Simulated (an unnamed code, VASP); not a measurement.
**MgS in VASP and in the unnamed code**

INCAR

```
PREC = Accurate ; ENCUT = 600
EDIFF = 1E-6 ; ISMEAR = 0
SIGMA = 0.02 ; LREAL = False
LASPH = True ; NELM = 60
ALGO = Normal ; ISIF = 3
LWAVE = False ; LCHARG = False
GGA = PE ; IBRION = 2
NSW = 100 ; EDIFFG = -0.01
```

The input KPOINTS:

```
regular mesh
0
Gamma
  4 4 6
```

The input POSCAR:

```
MgS
1.0
    6.8619136808      0.0000000000      0.0000000000
    0.0000000000      6.8619136808      0.0000000000
    0.0000000000      0.0000000000      4.0924642217
Mg S
4 4
Direct
    0.6739534093      0.6739534093      0.0000000000
    0.8260465907      0.1739534093      0.5000000000
    0.3260465907      0.3260465907      0.0000000000
    0.1739534093      0.8260465907      0.5000000000
    0.8116164449      0.8116164449      0.5000000000
    0.6883835551      0.3116164449      0.0000000000
    0.1883835551      0.1883835551      0.5000000000
    0.3116164449      0.6883835551      0.0000000000
```

Input for the unnamed code:

```yaml
crystal:
  lattice:
    - [6.8619136808, 0.0, 0.0]
    - [0.0, 6.8619136808, 0.0]
    - [0.0, 0.0, 4.0924642217]
  atoms:
    - { symbol: Mg, position: [0.6739534093, 0.6739534093, 0.0] }
    - { symbol: Mg, position: [0.8260465907, 0.1739534093, 0.5] }
    - { symbol: Mg, position: [0.3260465907, 0.3260465907, 0.0] }
    - { symbol: Mg, position: [0.1739534093, 0.8260465907, 0.5] }
    - { symbol: S, position: [0.8116164449, 0.8116164449, 0.5] }
    - { symbol: S, position: [0.6883835551, 0.3116164449, 0.0] }
    - { symbol: S, position: [0.1883835551, 0.1883835551, 0.5] }
    - { symbol: S, position: [0.3116164449, 0.6883835551, 0.0] }
basis:
  ecutwfc: 420
kpoints:
  mp_grid: { grid: [4, 4, 6] }
hamiltonian:
  xc: pbe
scf:
  occupations: { method: gaussian, width: 0.02 }
output:
  forces: true
  stress: true
  eigenvalues: true
  write_density: true
  write_potential: true
  elf: true
  volumetric_format: npy
relax:
  adjacent_minimum: "off"
  f_tol: 0.01
  max_steps: 80
  cell: { stress_tol: 0.05 }
```

Alike in both runs: task relaxation of cell and atoms; functional PBE; k mesh 4 × 4 × 6; occupations gaussian, width 0.02 eV; no spin polarisation.

|  | VASP | unnamed code |
| --- | --- | --- |
| version | VASP 6.6.1 | unnamed code |
| potentials or method | VASP PAW PBE potentials, release 64 (Mg, S) | scalar-relativistic, plane waves, PAW |
| plane-wave cutoff (eV) | 600 | 420 |
| valence electrons in the cell | 32 | 64 |

The unnamed code gave:

```
gap on the k mesh at the Fermi level, each at its own relaxed structure (eV)  : 3.35
relaxed volume (Å³/atom)                                                      : 24.12
relaxed length of the cell vector where the two differ most in proportion (Å) : 6.877
```

Question: Estimate VASP's values.

Answer: gap on the k mesh at the Fermi level, each at its own relaxed structure (eV): 3.36; relaxed volume (Å³/atom): 24.06; relaxed length of the cell vector where the two differ most in proportion (Å): 6.869.

VASP's potentials hold 32 valence electrons a cell and the unnamed code's 64, so a difference there can come from the potentials and not from the codes.

Run times:

- unnamed code: 29 s of wall time on 1 thread of an AMD EPYC 9R14 (Zen 4), started by `dft run input.yaml --threads 1 --pin off --max-ram 2560MiB --backend cpu --events-out ev --progress --plain --runs-dir out`.

Each time is that of a single run on a shared host, so it is rough. The unnamed code's time covers its whole relaxation, of 5 steps. The unnamed code was a development build.
